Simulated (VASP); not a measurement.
The system is Ga3As.

```xyz
4
Lattice="-2.0791 2.0791 4.6443 2.0791 -2.0791 4.6443 2.0791 2.0791 -4.6443" Properties=species:S:1:pos:R:3 pbc="T T T"
Ga    0.0000    0.0000    4.6443
Ga    2.0791    0.0000    2.3222
Ga    0.0000    2.0791    2.3222
As    0.0000    0.0000    0.0000
```

| Quantity | Value |
| --- | --- |
| Program | VASP 6.6.1 |
| Task | relaxation of cell and atoms |
| Functional | PBE |
| Potentials or basis | VASP PAW PBE potentials, release 64 (Ga_d, As) |
| Cutoff | 600 eV |
| k mesh | 16 × 16 × 16 |
| Occupations | gaussian, width 0.1 eV |
| Spin | no spin polarisation |

At the start: pressure -1.4 GPa; volume 20.08 Å³/atom.

Problem. Where does the relaxation end?

Solution. Over 3 steps the energy falls by 2.7 meV/atom and the volume is 19.46 Å³/atom (-3.1 %); space group I4/mmm (No. 139, to 0.1 Å) before and after.

Step by step:
```
step  energy change (eV)  largest force (eV/Å)  pressure (GPa)  volume (Å³)
   1              0.0000                0.0000           -1.43        80.31
   2             -0.0105                0.0000           -0.22        78.25
   3             -0.0107                0.0000            0.07        77.85
```

Final structure:
```
CELL_PARAMETERS angstrom
-2.05826 2.05826 4.59422
2.05826 -2.05826 4.59422
2.05826 2.05826 -4.59422
ATOMIC_POSITIONS crystal
Ga 0.50000 0.50000 0.00000
Ga 0.25000 0.75000 0.50000
Ga 0.75000 0.25000 0.50000
As 0.00000 0.00000 0.00000
```

The PBE cell relaxation behind this (4 atoms in its input) took 27 min (wall time) on 4 MPI ranks of virtual AMD Turin. The command was `mpirun -np 4 vasp_std > vasp.out`. The host was shared with other jobs.
